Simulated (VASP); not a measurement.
A run of VASP 6.6.1 is set up as follows.

The input INCAR:

```
SYSTEM = NiMo18S36
ALGO = Normal
EDIFF = 1E-6
ENCUT = 520
GGA = PE
GGA_COMPAT = .False.
ISIF = 2
ISMEAR = -1
LASPH = .True.
LCHARG = .False.
LREAL = Auto
LWAVE = .False.
NBANDS = 272
NELM = 120
PREC = Accurate
SIGMA = 0.01
```

Contents of KPOINTS:

```
k-points
0
Gamma
  1 1 1
  0 0 0
```

File POSCAR:

```
NiMo18S36
1.0
    9.3669868000      0.0000000800      0.0000000000
   -4.6834934700      8.1120484800      0.0000000000
    0.0000000000      0.0000000000     12.0827026900
Mo S Ni
18 36 1
Direct
    0.2239937414      0.1145927548      0.2506487230
    0.1082265882      0.2192681658      0.7483687410
    0.2204024434      0.4451625248      0.2532362236
    0.1078365635      0.5523062396      0.7479405255
    0.2229694331      0.7803781003      0.2517931690
    0.1078635545      0.8863175570      0.7481119276
    0.5561516628      0.1145694528      0.2506371362
    0.4402723739      0.2172059214      0.7470159807
    0.5591060702      0.4525523934      0.2478812958
    0.4400431837      0.5534282710      0.7438613885
    0.5555317965      0.7832567780      0.2544251132
    0.4418008738      0.8863334560      0.7480995959
    0.8893693713      0.1131843493      0.2520855704
    0.7744099258      0.2192857874      0.7483393602
    0.8903889153      0.4451425479      0.2532741290
    0.7767369400      0.5534131051      0.7438202553
    0.8933253305      0.7833047280      0.2544795712
    0.7746662520      0.8860013541      0.7473180655
    0.2182670727      0.1076742804      0.6186871590
    0.1113191622      0.2224047348      0.3810186444
    0.2191737046      0.1078255369      0.8775178263
    0.1106363273      0.2243385251      0.1223624414
    0.2164377928      0.4400509922      0.6176629676
    0.1118141640      0.5579712698      0.3820762720
    0.2211044941      0.4428717347      0.8764285005
    0.1109743223      0.5563460330      0.1228907173
    0.2191652707      0.7749841483      0.6192884317
    0.1155452973      0.8939797400      0.3815983161
    0.2190738588      0.7747885134      0.8773240782
    0.1128538492      0.8918852012      0.1224380040
    0.5527585011      0.1076970827      0.6186677097
    0.4481471884      0.2306835282      0.3777276589
    0.5520169571      0.1078540097      0.8774993701
    0.4456230975      0.2256639576      0.1206514831
    0.5516188974      0.4399171140      0.6166000431
    0.4455479577      0.5573657474      0.3800867337
    0.5529178410      0.4425350717      0.8693808223
    0.4370186713      0.5676256714      0.1229811772
    0.5531808113      0.7773431053      0.6173882774
    0.4439968100      0.8939351117      0.3815719147
    0.5522519046      0.7726431827      0.8761121805
    0.4445576729      0.8918538865      0.1224153269
    0.8862208385      0.1090570318      0.6191356513
    0.7766054499      0.2223551723      0.3810367695
    0.8855716342      0.1078329267      0.8775379377
    0.7792718842      0.2243512156      0.1223766766
    0.8870165070      0.4400716956      0.6176324281
    0.7774484823      0.5573774551      0.3801209148
    0.8851042445      0.4428732074      0.8763901812
    0.7963999619      0.5676963035      0.1230609606
    0.8875207160      0.7773622094      0.6173886912
    0.7789528529      0.8924152704      0.3825582006
    0.8836359685      0.7725693387      0.8761364300
    0.7774486492      0.8893045888      0.1241031116
    0.6075750973      0.5491774319      0.0241163759
```

Potentials or basis: VASP PAW PBE potentials, release 64 (Mo_sv, S, Ni).

The run is started by

```sh
$ cat potpaw_PBE.64/Mo_sv/POTCAR potpaw_PBE.64/S/POTCAR potpaw_PBE.64/Ni/POTCAR > POTCAR
$ mpirun -np 1 vasp_gam > vasp.out
```

Question: Predict the pressure.

Answer: 8.6 GPa.

Question: Estimate the largest force.

Answer: 0.685 eV/Å.

Stress tensor (GPa, compression positive):
```
 9.23 -0.01  0.01
-0.01  8.85  0.40
 0.01  0.40  7.79
```

Caveat: the k points lie up to 0.77 Å⁻¹ apart. Spin polarisation is off, so any magnetic state and its effect on volume and gap are missing.

Time and hardware: the PBE single point behind this (55 atoms in its input) took 22 min of wall time on one MPI rank of AMD EPYC 7R13. The host was shared with other jobs, which can slow a run.
